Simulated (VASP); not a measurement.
Runs of VASP 6.6.1 on ZnAu. The structure is that of space group Pm-3m (No. 221), or close to it. The cells are those of the table. 

```tsv
task	cell	k mesh	cutoff (eV)	gap on the mesh (eV)	pressure (GPa)	relaxed volume (Å³/atom)
relaxation of cell and atoms	relaxed from a = 3.193 Å, 2 atoms	14 × 14 × 14	600	none	0.0	16.20
single point	a = 3.110 Å, 2 atoms	6 × 6 × 6	500	none	10.6	-
relaxation of cell and atoms	relaxed from a = 3.110 Å, 2 atoms	6 × 6 × 6	500	none	0.0	(b)
single point	a = 3.193 Å, 2 atoms	6 × 6 × 6	500	none	-0.3	-
single point	a = 3.187 Å, 2 atoms	14 × 14 × 14	520	none	(a)	-
```

Alike in all rows: level PBE; potentials or basis VASP PAW PBE potentials, release 64 (Zn, Au); no spin polarisation; smearing gaussian 0.1 eV.

Question: Estimate the missing entries.

Answer: (a) 0.1; (b) 16.24.

Caveats: spin-orbit coupling is left out, which moves the levels of the heavy elements.

A k mesh can miss the band edges, and the runs leave out spin-orbit coupling on Au.

A gap of «none» marks levels without a gap at the run's occupations.

Wall time of the runs with 2 atoms in the input: PBE single point (3 runs), 7 to 65 s each; PBE cell relaxation (2 runs), 17 s to 2.3 min each. They ran on one MPI rank of AMD EPYC 7R43 (Zen 3) or Intel Xeon Platinum 8488C (Sapphire Rapids). This isn't a like-for-like benchmark. The hosts were shared with other jobs.
